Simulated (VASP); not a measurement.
# SrTaO2 (P4mm) in VASP: single point with PBE

Aim: the single point of SrTaO2 with PBE.

Program: VASP 6.6.1. These are calculated values, not measurements. Logs are shortened: lines on timing, memory, paths and dates and some standing lists are left out, and cuts for length are marked.

### Step 1. The cell of the first run

Symmetry: P4mm, No. 99, tetragonal system. The conventional cell has a = 3.128 Å, b = 3.128 Å, c = 6.197 Å, α = 90.00°, β = 90.00°, γ = 90.00°. Sr (site symmetry 4mm) has 5 O at 2.46 to 2.79 Å and 4 Sr at 3.13 Å within 3.2 Å. Ta (site symmetry 4mm) has 5 O at 1.99 to 2.23 Å within 2.6 Å. O (site symmetry 4mm) has 1 Ta at 1.99 Å and 4 Sr at 2.46 Å within 2.6 Å. Within 2.9 Å of O (site symmetry 4mm) lie 4 Ta at 2.23 Å and 1 Sr at 2.79 Å and 4 O at 2.80 Å.

The cell was generated, and may not be a known phase.

### Step 2. Single point, PBE

File INCAR:

```
ALGO = Normal
EDIFF = 1E-6
ENCUT = 600
GGA = PE
GGA_COMPAT = False
ISIF = 2
ISMEAR = 0
LASPH = True
LCHARG = False
LREAL = False
LWAVE = False
NBANDS = 24
NELM = 120
PREC = Accurate
SIGMA = 0.2
```

File KPOINTS:

```
k-points
0
Gamma
  6 6 4
```

File POSCAR:

```
SrTaO2
1.0
    3.1276989922      0.0000000000      0.0000000000
    0.0000000000      3.1276989922      0.0000000000
    0.0000000000      0.0000000000      6.1970462770
Sr Ta O
1 1 2
Direct
    0.5000000000      0.5000000000      0.2001763042
    0.0000000000      0.0000000000      0.6939810820
    0.0000000000      0.0000000000      0.3731010202
    0.5000000000      0.5000000000      0.6506464136
```

Potentials or basis: VASP PAW PBE potentials, release 64 (Sr_sv, Ta_pv, O).

Command:

```sh
$ cat potpaw_PBE.64/Sr_sv/POTCAR potpaw_PBE.64/Ta_pv/POTCAR potpaw_PBE.64/O/POTCAR > POTCAR
$ mpirun -np 1 vasp_std > vasp.out
```

OUTCAR:

```text
EDIFF = 1E-6
   ENCUT = 600
   GGA = PE
   ISIF = 2
   ISMEAR = 0
   LASPH = True
   LREAL = False
   NELM = 120
   PREC = Accurate

 ion  position               nearest neighbor table
   1  0.500  0.500  0.200-   3 2.46   3 2.46   3 2.46   3 2.46   4 2.79   4 3.41   2 3.78   2 3.78
                             2 3.78   2 3.78   2 3.84   2 3.84   2 3.84   2 3.84
   2  0.000  0.000  0.694-   3 1.99   4 2.23   4 2.23   4 2.23   4 2.23   1 3.78   1 3.78   1 3.78
                             1 3.78   1 3.84   1 3.84   1 3.84   1 3.84
   3  0.000  0.000  0.373-   2 1.99   1 2.46   1 2.46   1 2.46   1 2.46
   4  0.500  0.500  0.651-   2 2.23   2 2.23   2 2.23   2 2.23   1 2.79   1 3.41

  LATTYP: Found a simple tetragonal cell.
 ALAT       =     3.1276989922
 C/A-ratio  =     1.9813435668

  Lattice vectors:

 A1 = (   3.1276989922,   0.0000000000,   0.0000000000)
 A2 = (   0.0000000000,   3.1276989922,   0.0000000000)
 A3 = (   0.0000000000,   0.0000000000,   6.1970462770)

Analysis of symmetry for initial positions (statically):
=====================================================================
 Subroutine PRICEL returns:
 Original cell was already a primitive cell.

 Routine SETGRP: Setting up the symmetry group for a
 simple tetragonal supercell.

 Subroutine GETGRP returns: Found  8 space group operations
 (whereof  8 operations were pure point group operations)
 out of a pool of 16 trial point group operations.

The static configuration has the point symmetry C_4v.

Analysis of symmetry for dynamics (positions and initial velocities):
=====================================================================
 Subroutine PRICEL returns:
 Original cell was already a primitive cell.

 Routine SETGRP: Setting up the symmetry group for a
 simple tetragonal supercell.

 Subroutine GETGRP returns: Found  8 space group operations
 (whereof  8 operations were pure point group operations)
 out of a pool of 16 trial point group operations.

The dynamic configuration has the point symmetry C_4v.

 Subroutine INISYM returns: Found  8 space group operations
 (whereof  8 operations are pure point group operations),
 and found     1 'primitive' translations

----------------------------------------------------------------------------------------

                                     Primitive cell

  volume of cell :      60.6226

  direct lattice vectors                    reciprocal lattice vectors
     3.127698992  0.000000000  0.000000000     0.319723862  0.000000000  0.000000000
     0.000000000  3.127698992  0.000000000     0.000000000  0.319723862  0.000000000
     0.000000000  0.000000000  6.197046277     0.000000000  0.000000000  0.161367199

  length of vectors
     3.127698992  3.127698992  6.197046277     0.319723862  0.319723862  0.161367199

  position of ions in fractional coordinates (direct lattice)
     0.500000000  0.500000000  0.200176304
     0.000000000  0.000000000  0.693981082
     0.000000000  0.000000000  0.373101020
     0.500000000  0.500000000  0.650646414

  ion indices of the primitive-cell ions
   primitive index   ion index
                 1           1
                 2           2
                 3           3
                 4           4

----------------------------------------------------------------------------------------

 KPOINTS: k-points

Automatic generation of k-mesh.
 Grid dimensions read from file:
 generate k-points for:    6    6    4

 Generating k-lattice:

  Cartesian coordinates                     Fractional coordinates (reciprocal lattice)
     0.053287310  0.000000000  0.000000000     0.166666667  0.000000000  0.000000000
     0.000000000  0.053287310  0.000000000     0.000000000  0.166666667  0.000000000
     0.000000000  0.000000000  0.040341800     0.000000000  0.000000000  0.250000000

  Length of vectors
     0.053287310  0.053287310  0.040341800

  Shift w.r.t. Gamma in fractional coordinates (k-lattice)
     0.000000000  0.000000000  0.000000000

 Subroutine IBZKPT returns following result:
 ===========================================

 Found     30 irreducible k-points:

 Following reciprocal coordinates:
            Coordinates               Weight
  0.000000  0.000000  0.000000      1.000000
  0.166667  0.000000  0.000000      4.000000
  0.333333  0.000000  0.000000      4.000000
  0.500000  0.000000  0.000000      2.000000
  0.166667  0.166667  0.000000      4.000000
  0.333333  0.166667  0.000000      8.000000
[... 16 lines left out ...]
  0.333333  0.000000  0.500000      4.000000
  0.500000  0.000000  0.500000      2.000000
 [... further k-points ...]
   k-points           NKPTS =     30   k-points in BZ     NKDIM =     30   number of bands    NBANDS=     24
   number of dos      NEDOS =    301   number of ions     NIONS =      4
   total plane-waves  NPLWV =  39200
   dimension x,y,z NGX =    28 NGY =   28 NGZ =   50
   dimension x,y,z NGXF=    56 NGYF=   56 NGZF=  100
   ions per type =               1   1   2
   NGX,Y,Z   is equivalent  to a cutoff of  14.88, 14.88, 13.41 a.u.
   NGXF,Y,Z  is equivalent  to a cutoff of  29.77, 29.77, 26.83 a.u.
 SYSTEM =  unknown system
   PREC   = accura    normal or accurate (medium, high low for compatibility)
   ISTART =      0    job   : 0-new  1-cont  2-samecut
   ICHARG =      2    charge: 1-file 2-atom 10-const
   ISPIN  =      1    spin polarized calculation?
   LNONCOLLINEAR =      F non collinear calculations
   LSORBIT =      F    spin-orbit coupling
   LASPH  =      T    aspherical Exc in radial PAW
   ENCUT  =  600.0 eV  44.10 Ry    6.64 a.u.   6.25  6.25 12.38*2*pi/ulx,y,z
   NELM   =    120;   NELMIN=  2; NELMDL= -5     # of ELM steps
   EDIFF  = 0.1E-05   stopping-criterion for ELM
   LREAL  =      F    real-space projection
   EDIFFG = 0.1E-04   stopping-criterion for IOM
   NSW    =      0    number of steps for IOM
   IBRION =     -1    ionic relax: 0-MD 1-quasi-New 2-CG
   NFREE  =      0    steps in history (QN), initial steepest desc. (CG)
   ISIF   =      2    stress and relaxation
   ISYM   =      2    0-nonsym 1-usesym 2-fastsym
   POTIM  = 0.5000    time-step for ionic-motion
   TEBEG  =    0.0;   TEEND  =   0.0 temperature during run
   PSTRESS=    0.0 pullay stress
   NELECT =      33.0000    total number of electrons
   NUPDOWN=      -1.0000    fix difference up-down
   EMIN   =  10.00;   EMAX   =-10.00  energy-range for DOS
   EFERMI =   0.00;   METHOD = LEGACY
   ISMEAR =     0;   SIGMA  =   0.20  broadening in eV -4-tet -1-fermi 0-gaus
   EFERMI_NEDOS =   21; number of points for ismear=-14 and -15
   IALGO  =     38    algorithm
   IMIX   =      4    mixing-type and parameters
     AMIX     =   0.40;   BMIX     =  1.00
     AMIX_MAG =   1.60;   BMIX_MAG =  1.00
  volume/ion in A,a.u.               =      15.16       102.28
  Fermi-wavevector in a.u.,A,eV,Ry     =   1.336702  2.526001 24.310512  1.786772
  Thomas-Fermi vector in A             =   2.465308
   LORBIT       =      0    0 simple, 1 ext, 2 COOP (PROOUT), +10 PAW based schemes
   GGA     = PE    functional components
   LHFCALC =     F    Hartree Fock is set to
   AEXX    =    0.0000 exact exchange contribution
   IVDW    =     0    specifies the selected vdW correction
   LEPSILON=     F    determine dielectric tensor
   LRPA    =     F    only Hartree local field effects (RPA)
 non-spin polarized calculation
 Gauss-broadening in eV      SIGMA  =   0.20
  energy-cutoff  :      600.00
  volume of cell :       60.62
 maximum number of plane-waves:      2044
 NGX is ok and might be reduce to    28

 number of electron      32.9999998 magnetization

 Free energy of the ion-electron system (eV)
  ---------------------------------------------------
  ext. energy  EPLUGINS =         0.00000000
  ---------------------------------------------------
  free energy    TOTEN  =       -30.50573551 eV

  energy without entropy =      -30.43297522  energy(sigma->0) =      -30.46935536

 E-fermi :   5.1383     XC(G=0): -11.0159

 val. band max:        5.1321429117   @ k =   0.3333   0.3333   0.0000
 cond. band min:       5.1966268419   @ k =   0.3333   0.1667   0.0000
 fundamental gap:      0.0644839301
 Fermi energy:         5.1382800191

 k-point     1 :       0.0000    0.0000    0.0000
  band No.  band energies     occupation
      1     -30.8476      2.00000
      2     -30.7642      2.00000
      3     -30.7642      2.00000
      4     -30.0437      2.00000
      5     -15.6123      2.00000
      6     -14.2393      2.00000
[... 16 lines left out ...]
     23       9.5327      0.00000
     24      12.6790      0.00000

 k-point     2 :       0.1667    0.0000    0.0000
  band No.  band energies     occupation
      1     -30.8713      2.00000
      2     -30.8364      2.00000
      3     -30.7525      2.00000
      4     -29.9899      2.00000
      5     -15.3962      2.00000
      6     -14.3223      2.00000
[... 16 lines left out ...]
     23       9.9443      0.00000
     24      11.2116      0.00000

 k-point     3 :       0.3333    0.0000    0.0000
  band No.  band energies     occupation
      1     -31.0748      2.00000
      2     -30.8182      2.00000
      3     -30.7289      2.00000
      4     -29.8796      2.00000
      5     -14.9802      2.00000
      6     -14.6153      2.00000
[... 16 lines left out ...]
     23      10.1279      0.00000
     24      11.6866      0.00000
[... 514 lines left out ...]
 k-point    23 :       0.3333    0.0000    0.5000
  band No.  band energies     occupation
      1     -31.0744      2.00000
      2     -30.8194      2.00000
      3     -30.7289      2.00000
      4     -29.8788      2.00000
      5     -15.0029      2.00000
      6     -14.5989      2.00000
[... 16 lines left out ...]
     23       9.9134      0.00000
     24      11.7355      0.00000

 k-point    24 :       0.5000    0.0000    0.5000
  band No.  band energies     occupation
      1     -31.1734      2.00000
      2     -30.8089      2.00000
      3     -30.7171      2.00000
      4     -29.8236      2.00000
      5     -14.9418      2.00000
      6     -14.6368      2.00000
[... 16 lines left out ...]
     23      10.7468      0.00000
     24      11.3078      0.00000

 [... further k-points ...]

------------------------ aborting loop because EDIFF is reached ----------------------------------------

  FORCE on cell =-STRESS in cart. coord.  units (eV):
  Direction    XX          YY          ZZ          XY          YZ          ZX
  --------------------------------------------------------------------------------------
  -------------------------------------------------------------------------------------
  Total        0.2185793      0.2185793      0.1346451      0.0000000      0.0000000      0.0000000
  in kB        5.7767689      5.7767689      3.5584972      0.0000000      0.0000000      0.0000000
  external PRESSURE =       5.0373450 kB  Pullay stress =       0.0000000 kB

 VOLUME and BASIS-vectors are now :
 -----------------------------------------------------------------------------
  energy-cutoff  :      600.00
  volume of cell :       60.62
      direct lattice vectors                 reciprocal lattice vectors
     3.127698992  0.000000000  0.000000000     0.319723862  0.000000000  0.000000000
     0.000000000  3.127698992  0.000000000     0.000000000  0.319723862  0.000000000
     0.000000000  0.000000000  6.197046277     0.000000000  0.000000000  0.161367199

 POSITION                                       TOTAL-FORCE (eV/Angst)
 -----------------------------------------------------------------------------------
      1.56385      1.56385      1.24050        -0.000000      0.000000     -0.074365
      0.00000      0.00000      4.30063         0.000000     -0.000000      0.028981
      0.00000      0.00000      2.31212        -0.000000     -0.000000     -0.038881
      1.56385      1.56385      4.03209        -0.000000     -0.000000      0.084264
 -----------------------------------------------------------------------------------
    total drift:                                0.000000      0.000000      0.000624

  FREE ENERGIE OF THE ION-ELECTRON SYSTEM (eV)
  ---------------------------------------------------
  free  energy   TOTEN  =       -30.5057355052 eV

  energy  without entropy=      -30.4329752214  energy(sigma->0) =      -30.46935536
```

Wall time 35 s (1 thread of Intel Xeon 8481C, shared host); peak memory 0.22 GiB.

What came out:

```
Free energy            : -30.5057 eV
Pressure               : 0.5 GPa
Largest force          : 0.084 eV/Å
Band gap on the k mesh : zero (an odd number of electrons rules out a gap without spin polarisation)
```

Forces in eV/Å, atoms in the order of the input:
```
Sr   0.000  0.000 -0.074
Ta   0.000  0.000  0.029
O    0.000  0.000 -0.039
O    0.000  0.000  0.084
```

Caveat: spin-orbit coupling is left out, which moves the levels of the heavy elements; an odd number of electrons without spin polarisation forces a metal; a magnetic or distorted state may lie lower.

The gap in the log of VASP goes by the Fermi energy; the results here count the filled bands.